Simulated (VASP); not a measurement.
# ZrH2 in VASP: single point with r2SCAN

Aim: the single point of ZrH2 with r2SCAN.

All numbers are computed with VASP 6.6.1; they aren't measurements. Logs are shortened: lines on timing, memory, paths and dates and some standing lists are left out, and cuts for length are marked.

### Step 1. The cell of the first run

The cell holds a slab with vacuum, 3 atoms: a = 3.394 Å, b = 3.394 Å, c = 17.386 Å, α = 90.00°, β = 90.00°, γ = 120.00°.

### Step 2. Single point, r2SCAN

Input file POSCAR:

```
ZrH2
1.0
    3.3941343092      0.0000000000      0.0000000000
   -1.6970671546      2.9394065356      0.0000000000
    0.0000000000      0.0000000000     17.3856000000
H Zr
2 1
Direct
    0.6666666667      0.8333333333      0.4530293402
    0.3333333333      0.1666666667      0.5469706425
    1.0000000000      0.5000000000      0.5000000172
```

Input file INCAR.step1:

```
PREC = Accurate
ENCUT = 440
ISMEAR = -1
SIGMA = 0.1
LREAL = False
LASPH = True
NELM = 120
LDIPOL = True
IDIPOL = 3
DIPOL = 0.5 0.5 0.500
NBANDS = 14
GGA = PE
ALGO = Normal
EDIFF = 1E-5
LWAVE = True
LCHARG = False
GGA_COMPAT = False
NELMDL = -8
```

Input file INCAR.step2:

```
PREC = Accurate
ENCUT = 440
EDIFF = 1E-6
ISMEAR = -1
SIGMA = 0.1
LREAL = False
LASPH = True
NELM = 120
ALGO = Normal
ISIF = 2
LWAVE = False
LCHARG = False
LDIPOL = True
IDIPOL = 3
DIPOL = 0.5 0.5 0.500
METAGGA = R2SCAN
LMIXTAU = True
NBANDS = 14
ISTART = 1
GGA_COMPAT = False
```

Input file KPOINTS:

```
regular mesh
0
Gamma
  14 14 1
```

Potentials or basis: VASP PAW PBE potentials, release 64 (H, Zr_sv).

The run is started by

```sh
$ cat potpaw_PBE.64/H/POTCAR potpaw_PBE.64/Zr_sv/POTCAR > POTCAR
$ cp INCAR.step1 INCAR
$ mpirun -np 1 vasp_std > vasp.out
$ cp INCAR.step2 INCAR
$ mpirun -np 1 vasp_std > vasp.out
```

OUTCAR:

```text
PREC = Accurate
   ENCUT = 440
   EDIFF = 1E-6
   ISMEAR = -1
   LREAL = False
   LASPH = True
   NELM = 120
   ISIF = 2
   METAGGA = R2SCAN
   ISTART = 1

 ion  position               nearest neighbor table
   1  0.667  0.833  0.453-   3 2.12   3 2.12   3 2.12
   2  0.333  0.167  0.547-   3 2.12   3 2.12   3 2.12
   3  0.000  0.500  0.500-   2 2.12   2 2.12   2 2.12   1 2.12   1 2.12   1 2.12

  LATTYP: Found a hexagonal cell.
 ALAT       =     3.3941343092
 C/A-ratio  =     5.1222486844

  Lattice vectors:

 A1 = (   3.3941343092,   0.0000000000,   0.0000000000)
 A2 = (  -1.6970671546,   2.9394065356,   0.0000000000)
 A3 = (   0.0000000000,   0.0000000000,  17.3856000000)

Analysis of symmetry for initial positions (statically):
=====================================================================
 Subroutine PRICEL returns:
 Original cell was already a primitive cell.

 Routine SETGRP: Setting up the symmetry group for a
 hexagonal supercell.

 Subroutine GETGRP returns: Found 12 space group operations
 (whereof  4 operations were pure point group operations)
 out of a pool of 24 trial point group operations.

The static configuration has the point symmetry C_2h.
 The point group associated with its full space group is D_3d.

Analysis of symmetry for dynamics (positions and initial velocities):
=====================================================================
 Subroutine PRICEL returns:
 Original cell was already a primitive cell.

 Routine SETGRP: Setting up the symmetry group for a
 hexagonal supercell.

 Subroutine GETGRP returns: Found 12 space group operations
 (whereof  4 operations were pure point group operations)
 out of a pool of 24 trial point group operations.

The dynamic configuration has the point symmetry C_2h.
 The point group associated with its full space group is D_3d.

 Subroutine INISYM returns: Found 12 space group operations
 (whereof  4 operations are pure point group operations),
 and found     1 'primitive' translations

----------------------------------------------------------------------------------------

                                     Primitive cell

  volume of cell :     173.4516

  direct lattice vectors                    reciprocal lattice vectors
     3.394134309  0.000000000  0.000000000     0.294625937  0.170102364  0.000000000
    -1.697067155  2.939406536  0.000000000     0.000000000  0.340204728  0.000000000
     0.000000000  0.000000000 17.385600000     0.000000000  0.000000000  0.057518866

  length of vectors
     3.394134309  3.394134309 17.385600000     0.340204728  0.340204728  0.057518866

  position of ions in fractional coordinates (direct lattice)
     0.666666667  0.833333333  0.453029340
     0.333333333  0.166666667  0.546970642
     1.000000000  0.500000000  0.500000017

  ion indices of the primitive-cell ions
   primitive index   ion index
                 1           1
                 2           2
                 3           3

----------------------------------------------------------------------------------------

 KPOINTS: regular mesh

Automatic generation of k-mesh.
 Grid dimensions read from file:
 generate k-points for:   14   14    1

 Generating k-lattice:

  Cartesian coordinates                     Fractional coordinates (reciprocal lattice)
     0.021044710  0.012150169  0.000000000     0.071428571 -0.000000000  0.000000000
     0.000000000  0.024300338  0.000000000     0.000000000  0.071428571  0.000000000
     0.000000000  0.000000000  0.057518866     0.000000000  0.000000000  1.000000000

  Length of vectors
     0.024300338  0.024300338  0.057518866

  Shift w.r.t. Gamma in fractional coordinates (k-lattice)
     0.000000000  0.000000000  0.000000000

 Subroutine IBZKPT returns following result:
 ===========================================

 Found     24 irreducible k-points:

 Following reciprocal coordinates:
            Coordinates               Weight
  0.000000  0.000000  0.000000      1.000000
  0.071429  0.000000  0.000000      6.000000
  0.142857  0.000000  0.000000      6.000000
  0.214286  0.000000  0.000000      6.000000
  0.285714  0.000000  0.000000      6.000000
  0.357143  0.000000  0.000000      6.000000
[... 16 lines left out ...]
  0.285714  0.285714  0.000000      6.000000
  0.357143  0.285714  0.000000      6.000000
   k-points           NKPTS =     24   k-points in BZ     NKDIM =     24   number of bands    NBANDS=     14
   number of dos      NEDOS =    301   number of ions     NIONS =      3
   total plane-waves  NPLWV =  69120
   dimension x,y,z NGX =    24 NGY =   24 NGZ =  120
   dimension x,y,z NGXF=    48 NGYF=   48 NGZF=  240
   ions per type =               2   1
   NGX,Y,Z   is equivalent  to a cutoff of  11.76, 11.76, 11.47 a.u.
   NGXF,Y,Z  is equivalent  to a cutoff of  23.51, 23.51, 22.95 a.u.
 SYSTEM =  unknown system
   PREC   = accura    normal or accurate (medium, high low for compatibility)
   ISTART =      1    job   : 0-new  1-cont  2-samecut
   ICHARG =      0    charge: 1-file 2-atom 10-const
   ISPIN  =      1    spin polarized calculation?
   LNONCOLLINEAR =      F non collinear calculations
   LSORBIT =      F    spin-orbit coupling
   LASPH  =      T    aspherical Exc in radial PAW
   ENCUT  =  440.0 eV  32.34 Ry    5.69 a.u.   5.81  5.81 29.74*2*pi/ulx,y,z
   NELM   =    120;   NELMIN=  2; NELMDL=  0     # of ELM steps
   EDIFF  = 0.1E-05   stopping-criterion for ELM
   LREAL  =      F    real-space projection
   EDIFFG = 0.1E-04   stopping-criterion for IOM
   NSW    =      0    number of steps for IOM
   IBRION =     -1    ionic relax: 0-MD 1-quasi-New 2-CG
   NFREE  =      0    steps in history (QN), initial steepest desc. (CG)
   ISIF   =      2    stress and relaxation
   ISYM   =      2    0-nonsym 1-usesym 2-fastsym
   POTIM  = 0.5000    time-step for ionic-motion
   TEBEG  =    0.0;   TEEND  =   0.0 temperature during run
   PSTRESS=    0.0 pullay stress
   NELECT =      14.0000    total number of electrons
   NUPDOWN=      -1.0000    fix difference up-down
   EMIN   =  10.00;   EMAX   =-10.00  energy-range for DOS
   EFERMI =   0.00;   METHOD = LEGACY
   ISMEAR =    -1;   SIGMA  =   0.10  broadening in eV -4-tet -1-fermi 0-gaus
   EFERMI_NEDOS =   21; number of points for ismear=-14 and -15
   IALGO  =     38    algorithm
   IMIX   =      4    mixing-type and parameters
     AMIX     =   0.40;   BMIX     =  1.00
     AMIX_MAG =   1.60;   BMIX_MAG =  1.00
  volume/ion in A,a.u.               =      57.82       390.17
  Fermi-wavevector in a.u.,A,eV,Ry     =   0.707497  1.336976  6.810427  0.500552
  Thomas-Fermi vector in A             =   1.793561
   LORBIT       =      0    0 simple, 1 ext, 2 COOP (PROOUT), +10 PAW based schemes
   METAGGA = R2SCAN    functional components
   LHFCALC =     F    Hartree Fock is set to
   AEXX    =    0.0000 exact exchange contribution
   IVDW    =     0    specifies the selected vdW correction
   LEPSILON=     F    determine dielectric tensor
   LRPA    =     F    only Hartree local field effects (RPA)
 non-spin polarized calculation
  energy-cutoff  :      440.00
  volume of cell :      173.45
 maximum number of plane-waves:      3658
 NGX is ok and might be reduce to    24
   NGX = 11   NGY = 11   NGZ = 59

 number of electron      14.0000000 magnetization

 dipolmoment           0.000000      0.000000     -0.000000 electrons x Angstroem

 Free energy of the ion-electron system (eV)
  ---------------------------------------------------
  ext. energy  EPLUGINS =         0.00000000
  ---------------------------------------------------
  free energy    TOTEN  =       -29.88337904 eV

  energy without entropy =      -29.84398200  energy(sigma->0) =      -29.86368052

 E-fermi :  -1.7815     XC(G=0):  -2.8747

 val. band max:       -1.8299901733   @ k =   0.1429   0.0000   0.0000
 cond. band min:      -1.7257036019   @ k =   0.3571   0.2857   0.0000
 fundamental gap:      0.1042865714
 Fermi energy:        -1.7815050866

 k-point     1 :       0.0000    0.0000    0.0000
  band No.  band energies     occupation
      1     -53.1963      2.00000
      2     -30.7538      2.00000
      3     -30.1410      2.00000
      4     -30.1410      2.00000
      5      -9.5861      2.00000
      6      -5.1883      2.00000
      7      -2.0596      1.88328
      8      -1.2479      0.00959
      9      -1.2479      0.00958
     10       0.7261      0.00000
     11       0.7261      0.00000
     12       1.3284      0.00000
     13       1.9023      0.00000
     14       2.9534      0.00000

 k-point     2 :       0.0714    0.0000    0.0000
  band No.  band energies     occupation
      1     -53.1938      2.00000
      2     -30.7501      2.00000
      3     -30.1664      2.00000
      4     -30.1463      2.00000
      5      -9.4673      2.00000
      6      -5.3178      2.00000
      7      -1.9928      1.78432
      8      -1.3875      0.03816
      9      -1.1346      0.00310
     10       0.6850      0.00000
     11       0.7369      0.00000
     12       1.5748      0.00000
     13       1.9856      0.00000
     14       3.0323      0.00000
[... 343 lines left out ...]
      1     -53.1405      2.00000
      2     -30.6709      2.00000
      3     -30.5331      2.00000
      4     -30.4032      2.00000
      5      -6.8504      2.00000
      6      -6.6044      2.00000
      7      -2.3623      1.99401
      8      -1.5559      0.18960
      9      -0.2322      0.00000
     10       2.7810      0.00000
     11       3.5028      0.00000
     12       3.7829      0.00000
     13       4.6166      0.00000
     14       5.8049      0.00000

 k-point    24 :       0.3571    0.2857    0.0000
  band No.  band energies     occupation
      1     -53.1389      2.00000
      2     -30.6685      2.00000
      3     -30.5158      2.00000
      4     -30.4392      2.00000
      5      -6.8314      2.00000
      6      -6.5404      2.00000
      7      -2.2423      1.98025
      8      -1.7257      0.72801
      9      -0.1610      0.00000
     10       3.1458      0.00000
     11       3.1836      0.00000
     12       3.8700      0.00000
     13       4.6116      0.00000
     14       6.2318      0.00000

------------------------ aborting loop because EDIFF is reached ----------------------------------------

 vacuum level on the upper side and lower side of the slab       (xc-potential included)         0.006         0.006

  FORCE on cell =-STRESS in cart. coord.  units (eV):
  Direction    XX          YY          ZZ          XY          YZ          ZX
  --------------------------------------------------------------------------------------
  -------------------------------------------------------------------------------------
  Total       -3.9714255     -3.9714255     -0.0668295     -0.0000000     -0.0000000      0.0000000
  in kB      -36.6841655    -36.6841654     -0.6173063     -0.0000000     -0.0000000      0.0000000
  external PRESSURE =     -24.6618791 kB  Pullay stress =       0.0000000 kB

 VOLUME and BASIS-vectors are now :
 -----------------------------------------------------------------------------
  energy-cutoff  :      440.00
  volume of cell :      173.45
      direct lattice vectors                 reciprocal lattice vectors
     3.394134309  0.000000000  0.000000000     0.294625937  0.170102364  0.000000000
    -1.697067155  2.939406536  0.000000000     0.000000000  0.340204728  0.000000000
     0.000000000  0.000000000 17.385600000     0.000000000  0.000000000  0.057518866

 POSITION                                       TOTAL-FORCE (eV/Angst)
 -----------------------------------------------------------------------------------
      0.84853      2.44951      7.87619        -0.000000      0.000000     -0.003137
      0.84853      0.48990      9.50941         0.000000     -0.000000      0.003137
     -0.84853      1.46970      8.69280         0.000000      0.000000      0.000000
 -----------------------------------------------------------------------------------
    total drift:                                0.000000      0.000000     -0.000195

  FREE ENERGIE OF THE ION-ELECTRON SYSTEM (eV)
  ---------------------------------------------------
  free  energy   TOTEN  =       -29.8833790375 eV

  energy  without entropy=      -29.8439820048  energy(sigma->0) =      -29.86368052

 vacuum level on the upper side and lower side of the slab         2.082         2.082
```

It took 4.8 min on 1 thread of Intel Xeon 8481C, shared host; peak memory 0.29 GiB.

What came out:

```
Free energy            : -29.8834 eV
Largest force          : 0.003 eV/Å
Band gap on the k mesh : 0.10 eV (least direct gap 0.16 eV)
```

Forces on the atoms (eV/Å):
```
H    0.000  0.000 -0.003
H    0.000  0.000  0.003
Zr   0.000  0.000  0.000
```

Levels at points of the mesh, in eV from the valence-band top:
```
           k point  band 4  band 5  band 6  band 7  band 8  band 9  band 10  band 11
(0.00, 0.00, 0.00)  -28.31   -7.76   -3.36   -0.23    0.58    0.58     2.56     2.56
(0.50, 0.00, 0.00)  -28.42   -5.84   -3.99   -1.44    1.42    1.78     4.04     4.12
```

Caveat: the PAW data sets were made with another functional, which shifts forces and pressure a little.
